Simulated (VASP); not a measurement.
A run of VASP 6.6.1 is set up as follows.

File INCAR:

```
SYSTEM = CuO
PREC = Accurate
ENCUT = 520
EDIFF = 1E-6
ISMEAR = 0
SIGMA = 0.1
LREAL = .FALSE.
LASPH = .TRUE.
NELM = 60
ALGO = Normal
ISIF = 2
LWAVE = .FALSE.
LCHARG = .FALSE.
GGA = PS
NBANDS = 25
```

KPOINTS

```
Automatic mesh
0
G
  8 8 4
  0 0 0
```

Contents of POSCAR:

```
CuO
1.0
    2.0446041619     -2.0408126951      0.1617109963
    2.0446048741      2.0408136696      0.1617018872
   -0.4014843913     -0.0000136279      5.0783267344
Cu O
2 2
Direct
   -0.0160089677      0.4730765026      0.0013128072
    0.4839918441     -0.0269147490      0.5013127599
    0.4839829951      0.4730905061      0.2513124385
    0.4839983582      0.4730796157      0.7513137149
```

Potentials or basis: VASP PAW PBE potentials, release 64 (Cu, O).

Run with:

```bash
$ cat potpaw_PBE.64/Cu/POTCAR potpaw_PBE.64/O/POTCAR > POTCAR
$ mpirun -np 1 vasp_std > vasp.out
```

Q: Estimate the band gap on the k mesh.

A: Zero (bands 17 and 18 overlap by 1.21 eV).

Q: What does it give for the pressure?

A: 0.7 GPa.

Stress tensor (GPa, compression positive):
```
 0.57  0.00 -0.04
 0.00  0.62  0.00
-0.04  0.00  1.04
```

Caveat: the PAW data sets were made with another functional, which shifts forces and pressure a little; semilocal functionals often make such compounds metallic where correlation or magnetic order opens a gap, which also shifts bond lengths. With open d or f shells a metallic result of PBEsol can be an artefact of self-interaction; +U or a hybrid may open a gap.

Run time: the PBEsol single point behind this (4 atoms in its input) took 1.7 min of wall time on one MPI rank of Intel Xeon Platinum 8488C (Sapphire Rapids). The host was shared with other jobs.
